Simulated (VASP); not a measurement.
# Mo (Im-3m) in VASP: a series of runs, part 2 of 2

VASP 6.6.1. The steps go on from the part before.

## (3) Single point, r2SCAN

POSCAR reads:

```
Mo
1.0
   -1.5741691631      1.5741691631      1.5741691631
    1.5741691631     -1.5741691631      1.5741691631
    1.5741691631      1.5741691631     -1.5741691631
Mo
1
Direct
    0.0000000000      0.0000000000      0.0000000000
```

INCAR.step1 reads:

```
ALGO = Normal
EDIFF = 1E-5
ENCUT = 550
GGA = PE
GGA_COMPAT = F
ISMEAR = 1
LASPH = T
LCHARG = F
LREAL = F
LWAVE = T
NBANDS = 13
NELM = 120
PREC = Accurate
SIGMA = 0.15
```

INCAR.step2 reads:

```
ALGO = Normal
EDIFF = 1E-6
ENCUT = 550
GGA_COMPAT = F
ISIF = 2
ISMEAR = 1
ISTART = 1
LASPH = T
LCHARG = F
LMIXTAU = T
LREAL = F
LWAVE = F
METAGGA = R2SCAN
NBANDS = 13
NELM = 120
PREC = Accurate
SIGMA = 0.15
```

KPOINTS reads:

```
k-points
0
Gamma
  9 9 9
```

Potentials or basis: VASP PAW PBE potentials, release 64 (Mo_sv).

The run is started by

```sh
$ cat potpaw_PBE.64/Mo_sv/POTCAR > POTCAR
$ cp INCAR.step1 INCAR
$ mpirun -np 1 vasp_std > vasp.out
$ cp INCAR.step2 INCAR
$ mpirun -np 1 vasp_std > vasp.out
```

OUTCAR:

```text
EDIFF = 1E-6
   ENCUT = 550
   ISIF = 2
   ISMEAR = 1
   ISTART = 1
   LASPH = T
   LREAL = F
   METAGGA = R2SCAN
   NELM = 120
   PREC = Accurate

 ion  position               nearest neighbor table
   1  0.000  0.000  0.000-

  LATTYP: Found a body centered cubic cell.
 ALAT       =     3.1483383262

  Lattice vectors:

 A1 = (  -1.5741691631,   1.5741691631,   1.5741691631)
 A2 = (   1.5741691631,  -1.5741691631,   1.5741691631)
 A3 = (   1.5741691631,   1.5741691631,  -1.5741691631)

Analysis of symmetry for initial positions (statically):
=====================================================================
 Subroutine PRICEL returns:
 Original cell was already a primitive cell.

 Routine SETGRP: Setting up the symmetry group for a
 body centered cubic supercell.

 Subroutine GETGRP returns: Found 48 space group operations
 (whereof 48 operations were pure point group operations)
 out of a pool of 48 trial point group operations.

The static configuration has the point symmetry O_h .

Analysis of symmetry for dynamics (positions and initial velocities):
=====================================================================
 Subroutine PRICEL returns:
 Original cell was already a primitive cell.

 Routine SETGRP: Setting up the symmetry group for a
 body centered cubic supercell.

 Subroutine GETGRP returns: Found 48 space group operations
 (whereof 48 operations were pure point group operations)
 out of a pool of 48 trial point group operations.

The dynamic configuration has the point symmetry O_h .

 Subroutine INISYM returns: Found 48 space group operations
 (whereof 48 operations are pure point group operations),
 and found     1 'primitive' translations

----------------------------------------------------------------------------------------

                                     Primitive cell
[... 114 lines left out ...]
   METAGGA = R2SCAN    functional components
   LHFCALC =     F    Hartree Fock is set to
   AEXX    =    0.0000 exact exchange contribution
   IVDW    =     0    specifies the selected vdW correction
   LEPSILON=     F    determine dielectric tensor
   LRPA    =     F    only Hartree local field effects (RPA)
 non-spin polarized calculation
 Methfessel and Paxton  Order N= 1 SIGMA  =   0.15
  energy-cutoff  :      550.00
  volume of cell :       15.60
 maximum number of plane-waves:       470
 NGX is ok and might be reduce to    24

 number of electron      14.0000002 magnetization

 Free energy of the ion-electron system (eV)
  ---------------------------------------------------
  ext. energy  EPLUGINS =         0.00000000
  ---------------------------------------------------
  free energy    TOTEN  =       -26.09049174 eV

  energy without entropy =      -26.08943873  energy(sigma->0) =      -26.09014074

 E-fermi :  12.5819     XC(G=0): -14.6498

 val. band max:       12.5535554058   @ k =  -0.2222   0.2222   0.1111
 cond. band min:      12.8018275684   @ k =  -0.4444   0.4444   0.2222
 fundamental gap:      0.2482721626
 Fermi energy:        12.5818995611

 k-point     1 :       0.0000    0.0000    0.0000
  band No.  band energies     occupation
      1     -50.6497      2.00000
      2     -23.1170      2.00000
      3     -23.1170      2.00000
      4     -23.1170      2.00000
      5       4.9103      2.00000
      6      11.1530      2.00000
      7      11.1530      2.00000
      8      11.1530      2.00000
      9      14.4867     -0.00000
     10      14.4867     -0.00000
     11      28.0783      0.00000
     12      28.0783      0.00000
     13      28.0783      0.00000
[... 354 lines left out ...]
  band No.  band energies     occupation
      1     -50.3046      2.00000
      2     -24.4743      2.00000
      3     -23.8301      2.00000
      4     -23.3561      2.00000
      5       8.0327      2.00000
      6       9.9347      2.00000
      7      10.6384      2.00000
      8      13.4406     -0.00000
      9      16.4257      0.00000
     10      19.9983      0.00000
     11      24.1157      0.00000
     12      27.1103      0.00000
     13      30.0581      0.00000

 [... further k-points ...]

------------------------ aborting loop because EDIFF is reached ----------------------------------------

  FORCE on cell =-STRESS in cart. coord.  units (eV):
  Direction    XX          YY          ZZ          XY          YZ          ZX
  --------------------------------------------------------------------------------------
  -------------------------------------------------------------------------------------
  Total        0.1099616      0.1099616      0.1099616      0.0000000      0.0000000      0.0000000
  in kB       11.2911322     11.2911322     11.2911322      0.0000000      0.0000000      0.0000000
  external PRESSURE =      11.2911322 kB  Pullay stress =       0.0000000 kB

 VOLUME and BASIS-vectors are now :
 -----------------------------------------------------------------------------
  energy-cutoff  :      550.00
  volume of cell :       15.60
      direct lattice vectors                 reciprocal lattice vectors
    -1.574169163  1.574169163  1.574169163     0.000000000  0.317627871  0.317627871
     1.574169163 -1.574169163  1.574169163     0.317627871  0.000000000  0.317627871
     1.574169163  1.574169163 -1.574169163     0.317627871  0.317627871  0.000000000

 POSITION                                       TOTAL-FORCE (eV/Angst)
 -----------------------------------------------------------------------------------
      0.00000      0.00000      0.00000         0.000000     -0.000000     -0.000000
 -----------------------------------------------------------------------------------
    total drift:                                0.000000      0.000000     -0.000000

  FREE ENERGIE OF THE ION-ELECTRON SYSTEM (eV)
  ---------------------------------------------------
  free  energy   TOTEN  =       -26.0904917449 eV

  energy  without entropy=      -26.0894387338  energy(sigma->0) =      -26.09014074
```

OSZICAR.step1:

```text
N       E                     dE             d eps       ncg     rms          rms(c)
DAV:   1     0.960375474105E+02    0.96038E+02   -0.83824E+03   915   0.116E+03
DAV:   2    -0.103783292394E+02   -0.10642E+03   -0.10207E+03  1030   0.320E+02
DAV:   3    -0.115997194391E+02   -0.12214E+01   -0.12173E+01  1000   0.338E+01
DAV:   4    -0.116024676609E+02   -0.27482E-02   -0.27482E-02  1030   0.197E+00
DAV:   5    -0.116024860962E+02   -0.18435E-04   -0.18435E-04  1020   0.142E-01    0.148E+01
DAV:   6    -0.110304171731E+02    0.57207E+00   -0.71195E-01   940   0.104E+01    0.402E+00
DAV:   7    -0.109523626435E+02    0.78055E-01   -0.13663E-01   995   0.434E+00    0.917E-01
DAV:   8    -0.109482435538E+02    0.41191E-02   -0.41025E-03   950   0.806E-01    0.256E-01
DAV:   9    -0.109482872451E+02   -0.43691E-04   -0.12365E-04  1046   0.135E-01    0.102E-01
DAV:  10    -0.109482955039E+02   -0.82588E-05   -0.98823E-06   736   0.357E-02
   1 F= -.10948296E+02 E0= -.10947838E+02  d E =-.137334E-02
```

Wall time 52 s (1 thread of Intel Xeon 8481C, shared host); peak memory 0.15 GiB.

Results:

```yaml
Free_energy: -26.0905 eV
Pressure: 1.1 GPa
Band_gap_on_the_k_mesh: zero (bands 7 and 8 overlap by 4.82 eV)
```

Levels at points of the mesh, in eV from the Fermi level:
```csv
k point,band 4,band 5,band 6,band 7,band 8,band 9,band 10,band 11
"(0.00, 0.00, 0.00)",-35.70,-7.67,-1.43,-1.43,-1.43,1.90,1.90,15.50
```

Caveat: the PAW data sets were made with another functional, which shifts forces and pressure a little.

The gap in the log of VASP goes by the Fermi energy; the results here count the filled bands.